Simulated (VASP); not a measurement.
Wanted: the native input for a VASP 6.6.1 run.

```yaml
Task: single point
Functional: PBE
Potentials_or_basis: VASP PAW PBE potentials, release 64 (Ce, O)
Cutoff: 520 eV
k_mesh: 11 × 11 × 11
Occupations: fermi-dirac, width 0.0612256 eV
Spin: no spin polarisation
Dipole_correction: no
Further_INCAR_settings: ALGO = Normal; EDIFF = 1e-07; NBANDS = 22
```

The structure of Ce2O (antifluorite type) lies in POSCAR:

```
Ce2O
1.0
    0.0000000000      3.0979401439      3.0979401439
    3.0979401439      0.0000000000      3.0979401439
    3.0979401439      3.0979401439      0.0000000000
Ce O
2 1
Direct
    0.2500000000      0.2500000000      0.2500000000
    0.7500000000      0.7500000000      0.7500000000
    0.0000000000      0.0000000000      0.0000000000
```

The input as run:

INCAR

```
SYSTEM = Ce2O
PREC     = Accurate       ! precision mode
ENCUT    = 520            ! plane-wave cutoff, eV
EDIFF    = 1E-7           ! SCF threshold, eV
ISMEAR   = -1             ! smearing method
SIGMA    = 0.06122561905347299 ! smearing width, eV
LREAL    = .False.        ! projectors in reciprocal space
LASPH    = .True.         ! aspherical terms in the spheres
NELM     = 60             ! most SCF steps
ALGO     = Normal         ! electronic algorithm
ISIF     = 2              ! what is computed and relaxed
LWAVE    = .False.        ! write WAVECAR
LCHARG   = .False.        ! write CHGCAR
GGA      = PE             ! functional
NBANDS   = 22             ! bands
```

KPOINTS

```
Automatic mesh
0
Gamma
  11 11 11
  0 0 0
```

Potentials or basis: VASP PAW PBE potentials, release 64 (Ce, O).

The run is started by

```sh
$ cat potpaw_PBE.64/Ce/POTCAR potpaw_PBE.64/O/POTCAR > POTCAR
$ mpirun -np 1 vasp_std > vasp.out
```

It gave:

```json
{
 "Pressure": "-4.9 GPa",
 "Band gap on the k mesh": "zero (bands 15 and 16 overlap by 0.09 eV)"
}
```

Caveat: the cell stands under tension; spin-orbit coupling is left out, which moves the levels of the heavy elements; the run has no spin polarisation; semilocal functionals describe open f shells poorly, which spoils levels, moments and volumes.

Run time: 2.3 min on 1 thread of AMD EPYC 7R43 64-Core Processor (Zen 3) (shared host), peak memory 0.22 GiB.
